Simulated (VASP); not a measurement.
# Si (Fd-3m) in VASP: relaxation of cell and atoms with LDA

Aim: the relaxation of cell and atoms of Si with LDA.

Program: VASP 6.6.1. These are calculated values, not measurements. Logs are shortened: lines on timing, memory, paths and dates and some standing lists are left out, and cuts for length are marked.

### 1 The cell of the first run

Symmetry: Fd-3m, No. 227, cubic system. Conventional cell: a = 5.401 Å, b = 5.401 Å, c = 5.401 Å, α = 90.00°, β = 90.00°, γ = 90.00°. Within 3.1 Å of Si (site symmetry -43m) lie 4 Si at 2.34 Å.

### 2 Relaxation of cell and atoms, LDA

Contents of INCAR:

```
SYSTEM = Si
PREC = Accurate
ENCUT = 500
EDIFF = 1E-7
ISMEAR = 0
SIGMA = 0.02
LREAL = .False.
LASPH = .True.
NELM = 120
ALGO = Normal
ISIF = 3
LWAVE = .False.
LCHARG = .False.
IBRION = 2
NSW = 100
EDIFFG = -0.002
GGA_COMPAT = .False.
NELMIN = 4
```

Contents of KPOINTS:

```
Automatic mesh
0
Gamma
  12 12 12
  0 0 0
```

Contents of POSCAR:

```
Si
1.0
    0.0000000000      2.7007329253      2.7007329253
    2.7007329253      0.0000000000      2.7007329253
    2.7007329253      2.7007329253      0.0000000000
Si
2
Direct
    0.0000000000      0.0000000000      0.0000000000
    0.2500000000      0.2500000000      0.2500000000
```

Potentials or basis: VASP PAW LDA potentials, release 64 (Si).

Started as:

```bash
cat potpaw_LDA.64/Si/POTCAR > POTCAR
mpirun -np 1 vasp_std > vasp.out
```

OUTCAR:

```text
SYSTEM = Si
   PREC = Accurate
   ENCUT = 500
   EDIFF = 1E-7
   ISMEAR = 0
   LREAL = .False.
   LASPH = .True.
   NELM = 120
   ISIF = 3
   IBRION = 2
   NSW = 100
   EDIFFG = -0.002
   NELMIN = 4

 ion  position               nearest neighbor table
   1  0.000  0.000  0.000-   2 2.34   2 2.34   2 2.34   2 2.34
   2  0.250  0.250  0.250-   1 2.34   1 2.34   1 2.34   1 2.34

  LATTYP: Found a face centered cubic cell.
 ALAT       =     5.4014658506

  Lattice vectors:

 A1 = (   0.0000000000,   2.7007329253,   2.7007329253)
 A2 = (   2.7007329253,   0.0000000000,   2.7007329253)
 A3 = (   2.7007329253,   2.7007329253,   0.0000000000)

Analysis of symmetry for initial positions (statically):
=====================================================================
 Subroutine PRICEL returns:
 Original cell was already a primitive cell.

 Routine SETGRP: Setting up the symmetry group for a
 face centered cubic supercell.

 Subroutine GETGRP returns: Found 48 space group operations
 (whereof 24 operations were pure point group operations)
 out of a pool of 48 trial point group operations.

The static configuration has the point symmetry T_d .
 The point group associated with its full space group is O_h .

Analysis of symmetry for dynamics (positions and initial velocities):
=====================================================================
 Subroutine PRICEL returns:
 Original cell was already a primitive cell.

 Routine SETGRP: Setting up the symmetry group for a
 face centered cubic supercell.

 Subroutine GETGRP returns: Found 48 space group operations
 (whereof 24 operations were pure point group operations)
 out of a pool of 48 trial point group operations.

The dynamic configuration has the point symmetry T_d .
 The point group associated with its full space group is O_h .

 Subroutine INISYM returns: Found 48 space group operations
 (whereof 24 operations are pure point group operations),
 and found     1 'primitive' translations

----------------------------------------------------------------------------------------

                                     Primitive cell

  volume of cell :      39.3981

  direct lattice vectors                    reciprocal lattice vectors
     0.000000000  2.700732925  2.700732925    -0.185134930  0.185134930  0.185134930
     2.700732925  0.000000000  2.700732925     0.185134930 -0.185134930  0.185134930
     2.700732925  2.700732925  0.000000000     0.185134930  0.185134930 -0.185134930

  length of vectors
     3.819413131  3.819413131  3.819413131     0.320663104  0.320663104  0.320663104

  position of ions in fractional coordinates (direct lattice)
     0.000000000  0.000000000  0.000000000
     0.250000000  0.250000000  0.250000000

  ion indices of the primitive-cell ions
   primitive index   ion index
                 1           1
                 2           2

----------------------------------------------------------------------------------------

 KPOINTS: Automatic mesh

Automatic generation of k-mesh.
 Grid dimensions read from file:
 generate k-points for:   12   12   12

 Generating k-lattice:

  Cartesian coordinates                     Fractional coordinates (reciprocal lattice)
    -0.015427911  0.015427911  0.015427911     0.083333333  0.000000000  0.000000000
     0.015427911 -0.015427911  0.015427911     0.000000000  0.083333333  0.000000000
     0.015427911  0.015427911 -0.015427911     0.000000000  0.000000000  0.083333333

  Length of vectors
     0.026721925  0.026721925  0.026721925

  Shift w.r.t. Gamma in fractional coordinates (k-lattice)
     0.000000000  0.000000000  0.000000000

 Subroutine IBZKPT returns following result:
 ===========================================

 Found     72 irreducible k-points:

 Following reciprocal coordinates:
            Coordinates               Weight
  0.000000  0.000000  0.000000      1.000000
  0.083333  0.000000  0.000000      8.000000
  0.166667  0.000000  0.000000      8.000000
  0.250000  0.000000  0.000000      8.000000
  0.333333  0.000000  0.000000      8.000000
  0.416667  0.000000  0.000000      8.000000
[... 16 lines left out ...]
  0.500000  0.166667  0.000000     24.000000
 -0.416667  0.166667  0.000000     24.000000
 [... further k-points ...]
   k-points           NKPTS =     72   k-points in BZ     NKDIM =     72   number of bands    NBANDS=      8
   number of dos      NEDOS =    301   number of ions     NIONS =      2
   total plane-waves  NPLWV =  21952
   dimension x,y,z NGX =    28 NGY =   28 NGZ =   28
   dimension x,y,z NGXF=    56 NGYF=   56 NGZF=   56
   ions per type =               2
   NGX,Y,Z   is equivalent  to a cutoff of  12.19, 12.19, 12.19 a.u.
   NGXF,Y,Z  is equivalent  to a cutoff of  24.37, 24.37, 24.37 a.u.
 SYSTEM =  Si
   PREC   = accura    normal or accurate (medium, high low for compatibility)
   ISTART =      0    job   : 0-new  1-cont  2-samecut
   ICHARG =      2    charge: 1-file 2-atom 10-const
   ISPIN  =      1    spin polarized calculation?
   LNONCOLLINEAR =      F non collinear calculations
   LSORBIT =      F    spin-orbit coupling
   LASPH  =      T    aspherical Exc in radial PAW
   ENCUT  =  500.0 eV  36.75 Ry    6.06 a.u.   6.96  6.96  6.96*2*pi/ulx,y,z
   NELM   =    120;   NELMIN=  4; NELMDL= -5     # of ELM steps
   EDIFF  = 0.1E-06   stopping-criterion for ELM
   LREAL  =      F    real-space projection
   EDIFFG = -.2E-02   stopping-criterion for IOM
   NSW    =    100    number of steps for IOM
   IBRION =      2    ionic relax: 0-MD 1-quasi-New 2-CG
   NFREE  =      1    steps in history (QN), initial steepest desc. (CG)
   ISIF   =      3    stress and relaxation
   ISYM   =      2    0-nonsym 1-usesym 2-fastsym
   POTIM  = 0.5000    time-step for ionic-motion
   TEBEG  =    0.0;   TEEND  =   0.0 temperature during run
   PSTRESS=    0.0 pullay stress
   NELECT =       8.0000    total number of electrons
   NUPDOWN=      -1.0000    fix difference up-down
   EMIN   =  10.00;   EMAX   =-10.00  energy-range for DOS
   EFERMI =   0.00;   METHOD = LEGACY
   ISMEAR =     0;   SIGMA  =   0.02  broadening in eV -4-tet -1-fermi 0-gaus
   EFERMI_NEDOS =   21; number of points for ismear=-14 and -15
   IALGO  =     38    algorithm
   IMIX   =      4    mixing-type and parameters
     AMIX     =   0.40;   BMIX     =  1.00
     AMIX_MAG =   1.60;   BMIX_MAG =  1.00
  volume/ion in A,a.u.               =      19.70       132.94
  Fermi-wavevector in a.u.,A,eV,Ry     =   0.962232  1.818355 12.597507  0.925891
  Thomas-Fermi vector in A             =   2.091673
   LORBIT       =      0    0 simple, 1 ext, 2 COOP (PROOUT), +10 PAW based schemes
   GGA     = CA    functional components
   LHFCALC =     F    Hartree Fock is set to
   AEXX    =    0.0000 exact exchange contribution
   IVDW    =     0    specifies the selected vdW correction
   LEPSILON=     F    determine dielectric tensor
   LRPA    =     F    only Hartree local field effects (RPA)
 conjugate gradient relaxation of ions
 non-spin polarized calculation
 Gauss-broadening in eV      SIGMA  =   0.02
  energy-cutoff  :      500.00
  volume of cell :       39.40
 maximum number of plane-waves:      1018
   NGX = 13   NGY = 13   NGZ = 13

--------------------------------------- Ionic step        1  -------------------------------------------

 number of electron       8.0000001 magnetization

 Free energy of the ion-electron system (eV)
  ---------------------------------------------------
  ext. energy  EPLUGINS =         0.00000000
  ---------------------------------------------------
  free energy    TOTEN  =       -11.91969765 eV

  energy without entropy =      -11.91969765  energy(sigma->0) =      -11.91969765

------------------------ aborting loop because EDIFF is reached ----------------------------------------

  FORCE on cell =-STRESS in cart. coord.  units (eV):
  Direction    XX          YY          ZZ          XY          YZ          ZX
  --------------------------------------------------------------------------------------
  -------------------------------------------------------------------------------------
  Total        0.0178044      0.0178044      0.0178044      0.0000000      0.0000000      0.0000000
  in kB        0.7240408      0.7240408      0.7240408      0.0000000      0.0000000      0.0000000
  external PRESSURE =       0.7240408 kB  Pullay stress =       0.0000000 kB

 VOLUME and BASIS-vectors are now :
 -----------------------------------------------------------------------------
  energy-cutoff  :      500.00
  volume of cell :       39.40
      direct lattice vectors                 reciprocal lattice vectors
     0.000000000  2.700732925  2.700732925    -0.185134930  0.185134930  0.185134930
     2.700732925  0.000000000  2.700732925     0.185134930 -0.185134930  0.185134930
     2.700732925  2.700732925  0.000000000     0.185134930  0.185134930 -0.185134930
[... 37 lines left out ...]
 POSITION                                       TOTAL-FORCE (eV/Angst)
 -----------------------------------------------------------------------------------
      5.40379      5.40379      5.40379        -0.000000     -0.000000     -0.000000
      1.35095      1.35095      1.35095         0.000000      0.000000      0.000000
 -----------------------------------------------------------------------------------
    total drift:                                0.000000      0.000000     -0.000000

  FREE ENERGIE OF THE ION-ELECTRON SYSTEM (eV)
  ---------------------------------------------------
  free  energy   TOTEN  =       -11.9197005509 eV

  energy  without entropy=      -11.9197005509  energy(sigma->0) =      -11.91970055

--------------------------------------- Ionic step        3  -------------------------------------------

 number of electron       8.0000001 magnetization

 Free energy of the ion-electron system (eV)
  ---------------------------------------------------
  ext. energy  EPLUGINS =         0.00000000
  ---------------------------------------------------
  free energy    TOTEN  =       -11.91970414 eV

  energy without entropy =      -11.91970414  energy(sigma->0) =      -11.91970414

 E-fermi :   6.0138     XC(G=0):  -9.6639

 val. band max:        5.9282715799   @ k =   0.0000   0.0000   0.0000
 cond. band min:       6.3711310875   @ k =   0.4167   0.4167   0.0000
 fundamental gap:      0.4428595076
 Fermi energy:         6.0138455683

 k-point     1 :       0.0000    0.0000    0.0000
  band No.  band energies     occupation
      1      -6.1350      2.00000
      2       5.9283      2.00000
      3       5.9283      2.00000
      4       5.9283      2.00000
      5       8.4590      0.00000
      6       8.4590      0.00000
      7       8.4590      0.00000
      8       9.3151      0.00000

 k-point     2 :       0.0833    0.0000    0.0000
  band No.  band energies     occupation
      1      -6.0427      2.00000
      2       5.0593      2.00000
      3       5.7818      2.00000
      4       5.7818      2.00000
      5       8.5042      0.00000
      6       8.6739      0.00000
      7       8.6739      0.00000
      8       9.9713      0.00000
[... 221 lines left out ...]
 k-point    23 :       0.5000    0.1667    0.0000
  band No.  band energies     occupation
      1      -3.6004      2.00000
      2      -0.7498      2.00000
      3       3.1030      2.00000
      4       4.1281      2.00000
      5       7.8839      0.00000
      6      10.0016      0.00000
      7      10.5148      0.00000
      8      12.3024      0.00000

 k-point    24 :      -0.4167    0.1667    0.0000
  band No.  band energies     occupation
      1      -3.4818      2.00000
      2      -0.9145      2.00000
      3       2.8840      2.00000
      4       4.3162      2.00000
      5       8.0365      0.00000
      6       9.9460      0.00000
      7      10.2852      0.00000
      8      13.8599      0.00000

 [... further k-points ...]

------------------------ aborting loop because EDIFF is reached ----------------------------------------

  FORCE on cell =-STRESS in cart. coord.  units (eV):
  Direction    XX          YY          ZZ          XY          YZ          ZX
  --------------------------------------------------------------------------------------
  -------------------------------------------------------------------------------------
  Total       -0.0002189     -0.0002189     -0.0002189      0.0000000      0.0000000      0.0000000
  in kB       -0.0088948     -0.0088948     -0.0088948      0.0000000      0.0000000      0.0000000
  external PRESSURE =      -0.0088948 kB  Pullay stress =       0.0000000 kB

 VOLUME and BASIS-vectors are now :
 -----------------------------------------------------------------------------
  energy-cutoff  :      500.00
  volume of cell :       39.43
      direct lattice vectors                 reciprocal lattice vectors
    -0.000000000  2.701402327  2.701402327    -0.185089054  0.185089054  0.185089054
     2.701402327  0.000000000  2.701402327     0.185089054 -0.185089054  0.185089054
     2.701402327  2.701402327 -0.000000000     0.185089054  0.185089054 -0.185089054

 POSITION                                       TOTAL-FORCE (eV/Angst)
 -----------------------------------------------------------------------------------
      0.00000      0.00000      0.00000        -0.000000     -0.000000     -0.000000
      1.35070      1.35070      1.35070         0.000000      0.000000      0.000000
 -----------------------------------------------------------------------------------
    total drift:                                0.000000      0.000000     -0.000000

  FREE ENERGIE OF THE ION-ELECTRON SYSTEM (eV)
  ---------------------------------------------------
  free  energy   TOTEN  =       -11.9197041408 eV

  energy  without entropy=      -11.9197041408  energy(sigma->0) =      -11.91970414

 reached required accuracy - stopping structural energy minimisation
```

It took 36 s on 1 thread of Intel Xeon 8481C, shared host; peak memory 0.14 GiB.

Results:

* Free energy: -11.9197 eV
* Relaxed volume: 19.71 Å³/atom
* Relaxed cell: a = 3.820 Å, b = 3.820 Å, c = 3.820 Å, α = 60.00°, β = 60.00°, γ = 60.00°
* Space group after relaxing (to 0.1 Å): Fd-3m (No. 227)
* Energy gained by relaxing: 0.0 meV/atom
* Ionic steps: 3
* Pressure after relaxing: 0.0 GPa
* Band gap on the k mesh: 0.44 eV (least direct gap 2.53 eV)

Final structure:
```xyz
2
Lattice="0.0000 2.7014 2.7014 2.7014 0.0000 2.7014 2.7014 2.7014 0.0000" Properties=species:S:1:pos:R:3 pbc="T T T"
Si    0.0000    0.0000    0.0000
Si    1.3507    1.3507    1.3507
```

A k mesh can miss the band edges.
